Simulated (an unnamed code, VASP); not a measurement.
# Two plane-wave programs on MnSi

```
CELL_PARAMETERS angstrom
4.47211 0.00000 0.00000
0.00000 4.47211 0.00000
0.00000 0.00000 4.47211
ATOMIC_POSITIONS crystal
Mn 0.13729 0.13729 0.13729
Mn 0.86271 0.63729 0.36271
Mn 0.36271 0.86271 0.63729
Mn 0.63729 0.36271 0.86271
Si 0.84554 0.84554 0.84554
Si 0.15446 0.34554 0.65446
Si 0.65446 0.15446 0.34554
Si 0.34554 0.65446 0.15446
```

Alike in both runs: functional PBE; k mesh 8 × 8 × 8; occupations gaussian, width 0.1 eV; collinear spin.

The unnamed code relaxed the structure, and its values are those at the end. VASP's run is a single point on that final structure, the one shown.

|  | VASP | unnamed code |
| --- | --- | --- |
| version | VASP 6.6.1 | unnamed code |
| potentials or method | VASP PAW PBE potentials, release 64 (Mn_pv, Si) | scalar-relativistic, plane waves, PAW |
| plane-wave cutoff (eV) | 520 | 420 |
| valence electrons in the cell | 68 | 76 |

|  | VASP | unnamed code | unnamed code less VASP |
| --- | --- | --- | --- |
| gap on the k mesh at the Fermi level (eV) | none | none | - |
| pressure (GPa) | 6.6 | 6.7 | +0.05 |
| rms of the force components (eV/Å) | 0.006 | 0.000 | -0.0053 |
| net moment per atom (μB) | 0.47 | 0.48 | 0.000 |
| size of the moment on the site where the two differ most (μB) | 1.00 | 0.95 | -0.052 |

Site moments also hang on the region over which each program counts them. A gap of «none» marks a metal or a gap that the smearing closes. VASP's potentials hold 68 valence electrons a cell and the unnamed code's 76, so a difference there can come from the potentials and not from the codes. The unnamed code's warnings: stress scf threshold loose.

Cost of the runs:

- unnamed code: 67 s of wall time on 1 thread of an Intel Xeon 6975P-C (Granite Rapids), started by `dft run input.yaml --threads 1 --pin off --max-ram 2560MiB --backend cpu --events-out ev --progress --plain --runs-dir out`.

Each run was timed once on a shared host, so it is rough. The unnamed code's time covers its whole relaxation, of 3 steps. The unnamed code was a development build.
